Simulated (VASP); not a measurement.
A run of VASP 6.6.1 is set up as follows.

Contents of INCAR:

```
PREC = Accurate
ENCUT = 500
EDIFF = 1E-6
ISMEAR = -1
SIGMA = 0.08
LREAL = False
LASPH = True
NELM = 120
ALGO = Normal
ISIF = 2
LWAVE = False
LCHARG = False
GGA = PS
NBANDS = 14
GGA_COMPAT = False
```

File KPOINTS:

```
regular mesh
0
Gamma
  16 16 16
```

File POSCAR:

```
Rh
1.0
    2.3673200456      0.0000000000      0.0000000000
    0.0000000000      2.3673200456      0.0000000000
    0.0000000000      0.0000000000      2.3673200456
Rh
1
Direct
    0.0000000000      0.0000000000      0.0000000000
```

Potentials or basis: VASP PAW PBE potentials, release 64 (Rh_pv).

Command:

```sh
$ cat potpaw_PBE.64/Rh_pv/POTCAR > POTCAR
$ mpirun -np 1 vasp_std > vasp.out
```

Problem. Predict the band gap on the k mesh.

Solution. Zero (an odd number of electrons rules out a gap without spin polarisation).

Problem. What does it give for the pressure?

Solution. 52.4 GPa.

Caveat: the cell stands under pressure; the PAW data sets were made with another functional, which shifts forces and pressure a little.

Timing: the PBEsol single point behind this took 19 s of wall time on one MPI rank of Intel Xeon 8481C. The host was shared with other jobs, which can slow a run.
